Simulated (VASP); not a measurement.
Here is a VASP 6.6.1 calculation.

Contents of POSCAR:

```
AlAs
1.0
    0.0000000000      2.8389246373      2.8389246373
    2.8389246373      0.0000000000      2.8389246373
    2.8389246373      2.8389246373      0.0000000000
Al As
1 1
Direct
    0.0000000000      0.0000000000      0.0000000000
    0.2500000000      0.2500000000      0.2500000000
```

INCAR.step1

```
SYSTEM = AlAs
PREC = Accurate
ENCUT = 500
EDIFF = 1E-8
ISMEAR = 0
SIGMA = 0.01
LREAL = .False.
LASPH = .True.
NELM = 60
ALGO = Normal
LWAVE = .True.
LCHARG = .False.
```

Contents of INCAR.step2:

```
SYSTEM = AlAs
PREC = Accurate
ENCUT = 500
EDIFF = 1E-8
ISMEAR = 0
SIGMA = 0.01
LREAL = .False.
LASPH = .True.
NELM = 1
ALGO = Exact
LWAVE = .True.
LCHARG = .False.
NBANDS = 34
LOPTICS = .True.
ISTART = 1
```

File INCAR.step3:

```
SYSTEM = AlAs
PREC = Accurate
ENCUT = 500
EDIFF = 1E-8
ISMEAR = 0
SIGMA = 0.01
LREAL = .False.
LASPH = .True.
ALGO = EVGW0
LWAVE = .False.
LCHARG = .False.
NELMGW = 1
NBANDS = 34
ENCUTGW = 100.0
NOMEGA = 48
PRECFOCK = Fast
ISTART = 1
NBANDSGW = 12
```

The input KPOINTS:

```
regular mesh
0
Gamma
  2 2 2
  0 0 0
```

Potentials or basis: VASP PAW LDA potentials, release 64 (Al_GW, As_GW).

Launch:

```sh
$ cat potpaw_LDA.64/Al_GW/POTCAR potpaw_LDA.64/As_GW/POTCAR > POTCAR
$ cp INCAR.step1 INCAR
$ mpirun -np 1 vasp_std > vasp.out
$ cp INCAR.step2 INCAR
$ mpirun -np 1 vasp_std > vasp.out
$ cp INCAR.step3 INCAR
$ mpirun -np 1 vasp_std > vasp.out
```

Task: What does it give for the quasiparticle gap?

Result: 1.43 eV.

Task: What does it give for the least direct quasiparticle gap?

Result: 2.72 eV.

Task: Predict the band gap on the k mesh, mean-field level.

Result: 1.06 eV, indirect (least direct gap 1.68 eV).

Caveat: the k points lie up to 0.96 Å⁻¹ apart; bands, screening cutoff and mesh are small and nothing is extrapolated, so the quasiparticle values aren't converged. A k mesh can miss the band edges.

Time and hardware: the VASP run behind this (2 atoms in its input) needed 22 s on one MPI rank of Intel Xeon 6975P-C (Granite Rapids). The host was shared with other jobs.
